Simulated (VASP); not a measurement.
# HfSiO4 in VASP: vibrations by perturbation theory with PBE

Aim: the vibrations by perturbation theory of HfSiO4 with PBE.

All numbers are computed with VASP 6.6.1; they aren't measurements. Logs are shortened: lines on timing, memory, paths and dates and some standing lists are left out, and cuts for length are marked.

## Step 1: The cell of the first run

The typed cell holds 6 atoms: a = 5.838 Å, b = 5.838 Å, c = 5.838 Å, α = 120.01°, β = 120.01°, γ = 89.99°.

## Step 2: Vibrations by perturbation theory, PBE

File INCAR:

```
PREC = Accurate
ENCUT = 600
EDIFF = 1E-8
ISMEAR = 0
SIGMA = 0.01
LREAL = F
LASPH = T
NELM = 120
ALGO = Normal
ISIF = 2
LWAVE = F
LCHARG = F
GGA = PE
NBANDS = 28
IBRION = 8
NSW = 1
LEPSILON = T
GGA_COMPAT = F
KPAR = 4
```

File KPOINTS:

```
Automatic mesh
0
Gamma
  6 6 6
```

File POSCAR:

```
HfSiO4
1.0
   -2.9187928344      2.9187928344      4.1284851799
    2.9187928344     -2.9187928344      4.1284851799
    2.9187928344      2.9187928344     -4.1284851799
Hf Si O
1 1 4
Direct
    0.2500000000      0.7500000000      0.5000000000
    0.0000000000      0.0000000000      0.0000000000
    0.6574710108      0.8858014364      0.7716198154
    0.1141985636      0.8858183790      0.7716695744
    0.1141816210      0.8858511954      0.2283801846
    0.1141488046      0.3425289892      0.2283304256
```

Potentials or basis: VASP PAW PBE potentials, release 64 (Hf_pv, Si, O).

Command:

```
$ cat potpaw_PBE.64/Hf_pv/POTCAR potpaw_PBE.64/Si/POTCAR potpaw_PBE.64/O/POTCAR > POTCAR
$ mpirun -np 4 vasp_std > vasp.out
```

OUTCAR:

```text
PREC = Accurate
   ENCUT = 600
   EDIFF = 1E-8
   ISMEAR = 0
   LREAL = F
   LASPH = T
   NELM = 120
   ISIF = 2
   GGA = PE
   IBRION = 8
   NSW = 1
   LEPSILON = T

 ion  position               nearest neighbor table
   1  0.250  0.750  0.500-   3 1.94   6 1.94   5 1.94   4 1.94
   2  0.000  0.000  0.000-   3 1.63   6 1.63   5 1.63   4 1.63
   3  0.657  0.886  0.772-   2 1.63   1 1.94
   4  0.114  0.886  0.772-   2 1.63   1 1.94
   5  0.114  0.886  0.228-   2 1.63   1 1.94
   6  0.114  0.343  0.228-   2 1.63   1 1.94

  LATTYP: Found a body centered tetragonal cell.
 ALAT       =     5.8375856688
 C/A-ratio  =     1.4144495393

  Lattice vectors:

 A1 = (  -2.9187928344,   2.9187928344,   4.1284851799)
 A2 = (   2.9187928344,  -2.9187928344,   4.1284851799)
 A3 = (   2.9187928344,   2.9187928344,  -4.1284851799)

Analysis of symmetry for initial positions (statically):
=====================================================================
 Subroutine PRICEL returns:
 Original cell was already a primitive cell.

 Routine SETGRP: Setting up the symmetry group for a
 body centered tetragonal supercell.

 Subroutine GETGRP returns: Found  4 space group operations
 (whereof  4 operations were pure point group operations)
 out of a pool of 16 trial point group operations.

The static configuration has the point symmetry S_4 .

Analysis of symmetry for dynamics (positions and initial velocities):
=====================================================================
 Subroutine PRICEL returns:
 Original cell was already a primitive cell.

 Routine SETGRP: Setting up the symmetry group for a
 body centered tetragonal supercell.

 Subroutine GETGRP returns: Found  4 space group operations
 (whereof  4 operations were pure point group operations)
 out of a pool of 16 trial point group operations.

The dynamic configuration has the point symmetry S_4 .

 Subroutine INISYM returns: Found  4 space group operations
 (whereof  4 operations are pure point group operations),
 and found     1 'primitive' translations

----------------------------------------------------------------------------------------

                                     Primitive cell

  volume of cell :     140.6881

  direct lattice vectors                    reciprocal lattice vectors
    -2.918792834  2.918792834  4.128485180     0.000000000  0.171303696  0.121109797
[... 997 lines left out ...]
  x     0.00000     0.00000     0.00000     0.00000     0.00058     1.11361
  y     0.00000     0.00000    -0.00000     0.00000    -1.11361     0.00058
  z     1.11678    -1.11678     0.00000     0.00103     0.00000     0.00000

 PIEZOELECTRIC TENSOR (including local field effects)  for field in x, y, z        (C/m^2)
          XX          YY          ZZ          XY          YZ          ZX
  --------------------------------------------------------------------------------
  x     0.00000     0.00000     0.00000     0.00000     0.00007     0.12682
  y     0.00000     0.00000    -0.00000     0.00000    -0.12682     0.00007
  z     0.12718    -0.12718     0.00000     0.00012     0.00000     0.00000

 BORN EFFECTIVE CHARGES (including local field effects) (in |e|, cummulative output)
 ---------------------------------------------------------------------------------
 ion    1
    1     3.84429     0.00018     0.00000
    2    -0.00018     3.84429     0.00000
    3     0.00000     0.00000     3.84720
 ion    2
    1     4.00137    -0.00021     0.00000
    2     0.00021     4.00137     0.00000
    3     0.00000     0.00000     4.00067
 ion    3
    1    -0.97505     0.00003     0.00002
    2     0.00001    -2.94779    -1.39506
    3     0.00011    -1.39445    -1.96197
 ion    4
    1    -2.94779    -0.00001     1.39506
    2    -0.00003    -0.97505     0.00002
    3     1.39445     0.00011    -1.96197
 ion    5
    1    -0.97505     0.00003    -0.00002
    2     0.00001    -2.94779     1.39506
    3    -0.00011     1.39445    -1.96197
 ion    6
    1    -2.94779    -0.00001    -1.39506
    2    -0.00003    -0.97505    -0.00002
    3    -1.39445    -0.00011    -1.96197

 INTERNAL STRAIN TENSOR FOR ION    6 for displacements in x,y,z  (eV/Angst):
          X           Y           Z          XY          YZ          ZX
  --------------------------------------------------------------------------------
  x    -6.58196     3.43879    -0.29085     0.00410    -0.00105    -4.91087
  y     0.00510     0.00303     0.00164    -1.25431    -2.21078     0.01097
  z    -1.55889     1.14664    -2.01346     0.00243     0.00371    -5.04480

 SECOND DERIVATIVES (NOT SYMMETRIZED)
 ------------------------------------
               1X          1Y          1Z          2X          2Y          2Z          3X          3Y          3Z          4X          4Y          4Z          5X          5Y          5Z          6X          6Y          6Z
  1X   -33.735108   -0.000851    0.000000    9.659566   -0.001164    0.000000    0.689993    0.000209    0.000284   11.347778    0.000799   -7.539748    0.689993    0.000209   -0.000284   11.347778    0.000799    7.539748
  1Y     0.000851  -33.735108    0.000000    0.001164    9.659566    0.000000   -0.000799   11.347778    7.539748   -0.000209    0.689993    0.000284   -0.000799   11.347778   -7.539748   -0.000209    0.689993   -0.000284
  1Z     0.000000    0.000000  -33.732302    0.000000    0.000000    9.648971    0.001114    7.542933    6.020833   -7.542933    0.001114    6.020833   -0.001114   -7.542933    6.020833    7.542933   -0.001114    6.020833
  2X     9.690333    0.001695    0.000000  -40.281556    0.000075    0.000000    2.415889    0.000576    0.000429   12.879722   -0.001461   -7.397109    2.415889    0.000576   -0.000429   12.879722   -0.001461    7.397109
  2Y    -0.001695    9.690333    0.000000   -0.000075  -40.281556    0.000000    0.001461   12.879722    7.397109   -0.000576    2.415889    0.000429    0.001461   12.879722   -7.397109   -0.000576    2.415889   -0.000429
  2Z     0.000000    0.000000    9.658784    0.000000    0.000000  -40.254405   -0.000922    7.384724    7.648905   -7.384724   -0.000922    7.648905    0.000922   -7.384724    7.648905    7.384724    0.000922    7.648905
  3X     0.674269   -0.000973   -0.000931    2.450394    0.001537    0.001126   -3.806368   -0.000652   -0.000191    0.706701   -1.439107   -2.036769   -0.732737    0.000271    0.000406    0.707740    1.438923    2.036359
  3Y    -0.000608   11.336115    7.539355    0.001149   12.849686    7.352830   -0.000946  -32.331020  -20.173715   -3.099159    0.723165    3.220887    0.000982    6.697073   -1.159205    3.098582    0.724981    3.219848
  3Z    -0.000749    7.540329    6.012682    0.000849    7.354207    7.645623   -0.000070  -20.171766  -18.074605   -3.209748    2.048959    2.983935   -0.000518    1.180935   -1.551470    3.210235    2.047336    2.983835
  4X    11.336115    0.000608   -7.539355   12.849686   -0.001149   -7.352830    0.724981   -3.098582   -3.219848  -32.331020    0.000946   20.173715    0.723165    3.099159   -3.220887    6.697073   -0.000982    1.159205
  4Y     0.000973    0.674269   -0.000931   -0.001537    2.450394    0.001126   -1.438923    0.707740    2.036359    0.000652   -3.806368   -0.000191    1.439107    0.706701   -2.036769   -0.000271   -0.732737    0.000406
  4Z    -7.540329   -0.000749    6.012682   -7.354207    0.000849    7.645623   -2.047336    3.210235    2.983835   20.171766   -0.000070  -18.074605   -2.048959   -3.209748    2.983935   -1.180935   -0.000518   -1.551470
  5X     0.674269   -0.000973    0.000931    2.450394    0.001537   -0.001126   -0.732737    0.000271   -0.000406    0.707740    1.438923   -2.036359   -3.806368   -0.000652    0.000191    0.706701   -1.439107    2.036769
  5Y    -0.000608   11.336115   -7.539355    0.001149   12.849686   -7.352830    0.000982    6.697073    1.159205    3.098582    0.724981   -3.219848   -0.000946  -32.331020   20.173715   -3.099159    0.723165   -3.220887
  5Z     0.000749   -7.540329    6.012682   -0.000849   -7.354207    7.645623    0.000518   -1.180935   -1.551470   -3.210235   -2.047336    2.983835    0.000070   20.171766  -18.074605    3.209748   -2.048959    2.983935
  6X    11.336115    0.000608    7.539355   12.849686   -0.001149    7.352830    0.723165    3.099159    3.220887    6.697073   -0.000982   -1.159205    0.724981   -3.098582    3.219848  -32.331020    0.000946  -20.173715
  6Y     0.000973    0.674269    0.000931   -0.001537    2.450394   -0.001126    1.439107    0.706701    2.036769   -0.000271   -0.732737   -0.000406   -1.438923    0.707740   -2.036359    0.000652   -3.806368    0.000191
  6Z     7.540329    0.000749    6.012682    7.354207   -0.000849    7.645623    2.048959    3.209748    2.983935    1.180935    0.000518   -1.551470    2.047336   -3.210235    2.983835  -20.171766    0.000070  -18.074605

 Eigenvectors and eigenvalues of the dynamical matrix
 ----------------------------------------------------

   1 f  =   31.477586 THz   197.779504 2PiTHz 1049.979240 cm-1   130.180776 meV
             X         Y         Z           dx          dy          dz
      2.918793 -0.000000  2.064243     0.000000   -0.000000   -0.000000
      0.000000  0.000000  0.000000     0.000000   -0.000000    0.000000
      2.918648  1.585749  3.185756     0.000008    0.408233    0.288697
      4.504542  0.000145  0.942729     0.408233   -0.000008   -0.288697
      2.918938 -1.585749  3.185756    -0.000008   -0.408233    0.288697
      1.333044 -0.000145  0.942729    -0.408233    0.000008   -0.288697
[... 145 lines left out ...]
  18 f/i=    0.005164 THz     0.032448 2PiTHz    0.172262 cm-1     0.021358 meV
             X         Y         Z           dx          dy          dz
      2.918793 -0.000000  2.064243    -0.000000    0.000000    0.811978
      0.000000  0.000000  0.000000    -0.000000    0.000000    0.322136
      2.918648  1.585749  3.185756     0.000046   -0.000131    0.243372
      4.504542  0.000145  0.942729     0.000131    0.000046    0.243372
      2.918938 -1.585749  3.185756    -0.000046    0.000131    0.243372
      1.333044 -0.000145  0.942729    -0.000131   -0.000046    0.243372

--------------------------------------------------------------------------------------------------------

 MACROSCOPIC STATIC DIELECTRIC TENSOR IONIC CONTRIBUTION
 ------------------------------------------------------
           1.639693    -0.000000     0.000000
           0.000000     1.639693    -0.000000
           0.000000    -0.000000     1.640216
 ------------------------------------------------------

 ELASTIC MODULI CONTR FROM IONIC RELAXATION (kBar)
 Direction    XX          YY          ZZ          XY          YZ          ZX
 --------------------------------------------------------------------------------
 XX        -660.3311    649.2017      6.9677     -0.0395     -0.0000      0.0000
 YY         649.2017   -660.3311      6.9677     -0.0199      0.0000     -0.0000
 ZZ           6.9677      6.9677    -18.0473      0.0161      0.0000     -0.0000
 XY          -0.0395     -0.0199      0.0161    -12.4051      0.0000      0.0000
 YZ           0.0000      0.0000      0.0000      0.0000   -651.8868     -0.7804
 ZX           0.0000     -0.0000     -0.0000     -0.0000     -0.7804   -654.1244
 --------------------------------------------------------------------------------

 PIEZOELECTRIC TENSOR IONIC CONTR  for field in x, y, z        (C/m^2)
          XX          YY          ZZ          XY          YZ          ZX
  --------------------------------------------------------------------------------
  x     0.00000    -0.00000     0.00000    -0.00000     0.00007    -0.08153
  y     0.00000     0.00000     0.00000    -0.00000     0.08045     0.00077
  z    -0.08184     0.08184     0.00000    -0.00006     0.00000     0.00000
```

Wall time 51 min (4 MPI ranks of Intel Xeon Platinum 8259CL at 2.50GHz (Skylake/Cascade Lake), shared host); peak memory 1.4 GiB.

What came out:

| Item | Value |
| --- | --- |
| Electronic dielectric tensor (diagonal) | 2.23 |
| Born charges (mean of the diagonal) | Hf +3.85; Si +4.00; O -1.96 e |
| Highest phonon frequency at Γ, LO-TO splitting left out | 1050 cm⁻¹ |

Phonon frequencies in cm⁻¹ (negative: imaginary):
```csv
q point,frequencies
"(0.000, 0.000, 0.000)",0 0 0 58 58 58 298 298 298 318 318 538 539 539 923 924 924 1050
```

Electronic dielectric tensor:
```
2.23 0.00 0.00
0.00 2.23 0.00
0.00 0.00 2.23
```

Born effective charge tensors (e):
atom 1, Hf
```
3.84 0.00 0.00
0.00 3.84 0.00
0.00 0.00 3.85
```
atom 2, Si
```
4.00 0.00 0.00
0.00 4.00 0.00
0.00 0.00 4.00
```
atom 3, O
```
-0.98  0.00  0.00
 0.00 -2.95 -1.40
 0.00 -1.39 -1.96
```
atom 4, O
```
-2.95  0.00  1.40
 0.00 -0.98  0.00
 1.39  0.00 -1.96
```
atom 5, O
```
-0.98  0.00  0.00
 0.00 -2.95  1.40
 0.00  1.39 -1.96
```
atom 6, O
```
-2.95  0.00 -1.40
 0.00 -0.98  0.00
-1.39  0.00 -1.96
```

Caveat: spin-orbit coupling is left out, which moves the levels of the heavy elements.
